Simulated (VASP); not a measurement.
## Ca4Au: relaxation of cell and atoms with PBE

Ca4Au:

```
Ca Au
1.0
    -3.57599    3.57599    3.57599
     3.57599   -3.57599    3.57599
     3.57599    3.57599   -3.57599
Ca Au
4 1
Cartesian
  1.7880 -1.7880 1.7880
  1.7880 1.7880 1.7880
  1.7880 1.7880 -1.7880
  -1.7880 1.7880 1.7880
  0.0000 0.0000 0.0000
```

The cell was generated, and may not be a known phase.

```
Program                : VASP 6.6.1
Task                   : relaxation of cell and atoms
Functional             : PBE
Potentials or basis    : VASP PAW PBE potentials, release 64 (Ca_sv, Au)
Cutoff                 : 600 eV
k mesh                 : 8 × 8 × 8
Occupations            : gaussian, width 0.1 eV
Spin                   : no spin polarisation
Dipole correction      : no
Further INCAR settings : ALGO = Fast; EDIFF = 1e-06; IBRION = 2; EDIFFG = -0.01; NSW = 100; ISIF = 3
```

```
Relaxed volume                        : 37.04 Å³/atom
Relaxed cell                          : a = 6.219 Å, b = 6.219 Å, c = 6.219 Å, α = 109.47°, β = 109.47°, γ = 109.47°
Space group after relaxing (to 0.1 Å) : Im-3m (No. 229)
Energy gained by relaxing             : 0.4 meV/atom
Ionic steps                           : 3
Pressure after relaxing               : 0.0 GPa
Band gap on the k mesh                : zero (an odd number of electrons rules out a gap without spin polarisation)
```

Step by step:
| step | energy change (eV) | largest force (eV/Å) | pressure (GPa) | volume (Å³) |
| --- | --- | --- | --- | --- |
| 1 | 0.0000 | 0.0000 | 0.28 | 182.91 |
| 2 | -0.0018 | 0.0000 | 0.06 | 184.61 |
| 3 | -0.0018 | 0.0000 | -0.01 | 185.19 |

Final structure:
```
CELL_PARAMETERS angstrom
-3.59074 3.59074 3.59074
3.59074 -3.59074 3.59074
3.59074 3.59074 -3.59074
ATOMIC_POSITIONS crystal
Ca 0.00000 0.50000 0.00000
Ca 0.50000 0.50000 0.50000
Ca 0.00000 0.00000 0.50000
Ca 0.50000 0.00000 0.00000
Au 0.00000 0.00000 0.00000
```

Levels at points of the mesh, in eV from the Fermi level:
```
           k point  band 21  band 22  band 23  band 24  band 25  band 26  band 27  band 28  band 29  band 30
(0.00, 0.00, 0.00)    -4.53    -4.53    -1.78     0.05     0.05     1.07     1.07     1.07     1.30     1.32
(0.50, 0.00, 0.00)    -4.46    -4.28    -2.39    -0.73    -0.36    -0.34     0.63     0.81     1.11     1.41
(0.50, 0.50, 0.50)    -4.44    -3.84    -1.62    -1.62    -1.62    -0.25    -0.25     0.54     0.54     0.54
```

Wall time 15 min on 1 thread of Intel Xeon 8259CL, on a shared host, peak memory 0.49 GiB.

Caveat: spin-orbit coupling is left out, which moves the levels of the heavy elements.
